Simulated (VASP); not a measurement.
Input of a VASP 6.6.1 run:

INCAR

```
SYSTEM = AlAs
PREC = Accurate
ENCUT = 400
EDIFF = 1E-6
ISMEAR = 0
SIGMA = 0.05
LREAL = .False.
LASPH = .True.
NELM = 120
ALGO = Normal
ISIF = 2
LWAVE = .False.
LCHARG = .False.
LDIPOL = .True.
IDIPOL = 3
DIPOL = 0.5 0.5 0.501
GGA = PS
NBANDS = 26
GGA_COMPAT = .False.
NELMDL = -8
```

KPOINTS

```
regular mesh
0
Gamma
  18 18 1
  0 0 0
```

Contents of POSCAR:

```
AlAs
1.0
    4.0027900700      0.0000000000      0.0000000000
   -2.0013950300      3.4665178800      0.0000000000
    0.0000000000      0.0000000000     27.6218593534
As Al
4 4
Direct
    0.0000000000      0.0000000000      0.3077272928
    0.3333333332      0.6666666673      0.4260489540
    0.6666666659      0.3333333332      0.5465723364
    0.0000000000      0.0000000000      0.6664989782
    0.3333333332      0.6666666673      0.3373077132
    0.6666666659      0.3333333332      0.4556293745
    0.0000000000      0.0000000000      0.5745410281
    0.3333333332      0.6666666673      0.6926282093
```

Potentials or basis: VASP PAW PBE potentials, release 64 (As, Al).

The run is started by

```sh
$ cat potpaw_PBE.64/As/POTCAR potpaw_PBE.64/Al/POTCAR > POTCAR
$ mpirun -np 1 vasp_std > vasp.out
```

**Question.** Predict the band gap on the k mesh.

**Answer.** Zero (bands 16 and 17 overlap by 0.26 eV).

**Question.** Predict the largest force.

**Answer.** 0.642 eV/Å.

Forces on the atoms (eV/Å):
```
As   0.000  0.000  0.053
As   0.000  0.000  0.642
As   0.000  0.000  0.007
As   0.000  0.000  0.002
Al   0.000  0.000 -0.519
Al   0.000  0.000 -0.204
Al   0.000  0.000  0.012
Al   0.000  0.000  0.006
```

Caveat: the PAW data sets were made with another functional, which shifts forces and pressure a little.

Timing: the PBEsol single point behind this (8 atoms in its input) needed 6.4 min of wall time on one MPI rank of Intel Xeon 8481C. The host was shared, so the time is rough.
